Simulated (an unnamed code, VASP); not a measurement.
**One calculation of CuI, two programs**

Contents of INCAR:

```
SYSTEM = CuI
  ALGO = Normal
  EDIFF = 1E-6
  ENCUT = 520
  GGA = CA
  ISIF = 2
  ISMEAR = -1
  LASPH = .TRUE.
  LCHARG = .FALSE.
  LREAL = .FALSE.
  LWAVE = .FALSE.
  NBANDS = 26
  NELM = 60
  PREC = Accurate
  SIGMA = 0.02
```

The input KPOINTS:

```
k-points
0
G
  5 5 6
  0 0 0
```

POSCAR

```
CuI
1.0
    3.6211725623     -3.5997537789      0.0000000000
    3.6211725623      3.5997537789      0.0000000000
    0.0000000000      0.0000000000      4.3069976700
Cu I
2 2
Direct
    0.4204388300      0.5795611700      0.7500000000
    0.5795611700      0.4204388300      0.2500000000
    0.7700426800      0.2299573200      0.7500000000
    0.2299573200      0.7700426800      0.2500000000
```

Input for the unnamed code:

```yaml
crystal:
  lattice:
    - [3.6211725623, -3.5997537789, 0.0]
    - [3.6211725623, 3.5997537789, 0.0]
    - [0.0, 0.0, 4.30699767]
  atoms:
    - { symbol: Cu, position: [0.42043883, 0.57956117, 0.75] }
    - { symbol: Cu, position: [0.57956117, 0.42043883, 0.25] }
    - { symbol: I, position: [0.77004268, 0.22995732, 0.75] }
    - { symbol: I, position: [0.22995732, 0.77004268, 0.25] }
kpoints:
  mp_grid: { grid: [5, 5, 6] }
  band_path:
    path:
      - [0.0, 0.0, 0.0]
      - [0.5, 0.5, 0.0]
      - [0.4970513089, 0.5029486911, 0.0]
      - [-0.4970513089, 0.4970513089, 0.0]
      - [0.0, 0.0, 0.0]
      - [0.0, 0.0, 0.5]
      - [-0.4970513089, 0.4970513089, 0.5]
      - [0.4970513089, 0.5029486911, 0.5]
      - [0.5, 0.5, 0.5]
    npoints: 5
scf:
  occupations: { method: fermi_dirac, width: 0.02 }
hamiltonian:
  xc: lda
  pseudopotentials: { kind: all_electron, lapw: { basis_error: 0.0005 } }
output:
  forces: true
  stress: true
  eigenvalues: true
```

Change from the starting cell: equal xx and yy strain of -3 %.

Alike in both runs: task single point; functional LDA; k mesh 5 × 5 × 6; occupations fermi-dirac, width 0.02 eV; no spin polarisation.

```csv
,VASP,unnamed code
version,VASP 6.6.1,unnamed code
potentials or method,"VASP PAW LDA potentials, release 64 (Cu, I), cutoff 520 eV","all-electron LAPW, scalar-relativistic"
```

```csv
,VASP,unnamed code,unnamed code less VASP
gap on the k mesh at the Fermi level (eV),1.02,0.98,-0.041
pressure (GPa),-1.2,-1.3,-0.06
"traceless stress, the component that is largest in VASP (GPa)",-1.26,-1.37,-0.117
rms of the force components (eV/Å),0.090,0.079,-0.0107
```

LDA's correlation is that of Perdew and Zunger in VASP and of Perdew and Wang (1992) in the unnamed code. Atom by atom the forces differ by 0.012 eV/Å (rms over components). The unnamed code ran all-electron here, and VASP with PAW potentials.

Spin-orbit coupling is off throughout.

Run times:

|  | unnamed code | VASP |
| --- | --- | --- |
| wall time | 141 s | not given |
| run on | 1 thread | 1 core |
| processor | Arm Neoverse V1 | Intel Xeon Platinum 8259CL (Skylake/Cascade Lake) |
| launch command | `dft run input.yaml --threads 1 --pin off --max-ram 6144MiB --backend cpu --events-out ev --progress --plain --runs-dir out` | `mpirun -np 1 vasp_std > vasp.out` |

Each run was timed once on a host shared with other jobs, which can slow it. A run may also have computed things that aren't shown. The unnamed code was a development build. These times show the scale of the cost.
